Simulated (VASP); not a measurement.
Runs of VASP 6.6.1 on WSe2. The structure is that of space group P-6m2 (No. 187), or close to it. The cells are those of the table. 

| cell | gap on the mesh (eV) | largest force (eV/Å) |
| --- | --- | --- |
| a = 3.122, b = 3.122, c = 18.811 Å, angles 90.0, 90.0, 120.0°, 3 atoms | (b) | 2.19 |
| a = 3.411, b = 3.411, c = 15.757 Å, angles 90.0, 90.0, 120.0°, 3 atoms | 0.89 | 1.12 |
| a = 3.503, b = 3.503, c = 14.948 Å, angles 90.0, 90.0, 120.0°, 3 atoms | (a) | 2.26 |
| a = 3.214, b = 3.214, c = 17.751 Å, angles 90.0, 90.0, 120.0°, 3 atoms | 1.49 | 1.20 |
| a = 3.264, b = 3.264, c = 17.209 Å, angles 90.0, 90.0, 120.0°, 3 atoms | 1.69 | 0.63 |
| a = 3.363, b = 3.363, c = 16.211 Å, angles 90.0, 90.0, 120.0°, 3 atoms | 1.39 | 0.54 |

Alike in all rows: task single point; level r2SCAN; potentials or basis VASP PAW PBE potentials, release 64 (W_sv, Se); no spin polarisation; k mesh 12 × 12 × 2; cutoff (eV) 520; smearing gaussian 0.05 eV.

Problem. Fill in the values left out.

Solution. (a) 0.08; (b) 1.15.

Caveats: there is no dipole correction, which matters where the two faces differ; the PAW data sets were made with another functional, which shifts forces and pressure a little; spin-orbit coupling is left out, which moves the levels of the heavy elements.

A k mesh can miss the band edges, and the runs leave out spin-orbit coupling on Se, W.

Run times: 6 timed runs behind this (r2SCAN single point; inputs of 3 atoms) took 4.1 to 7 min of wall time each (median 5.1 min), on one MPI rank of AMD EPYC 9R45 (Zen 5). Launch command: `mpirun -np 1 vasp_std > vasp.out`. The hosts were shared with other jobs, which can slow a run.
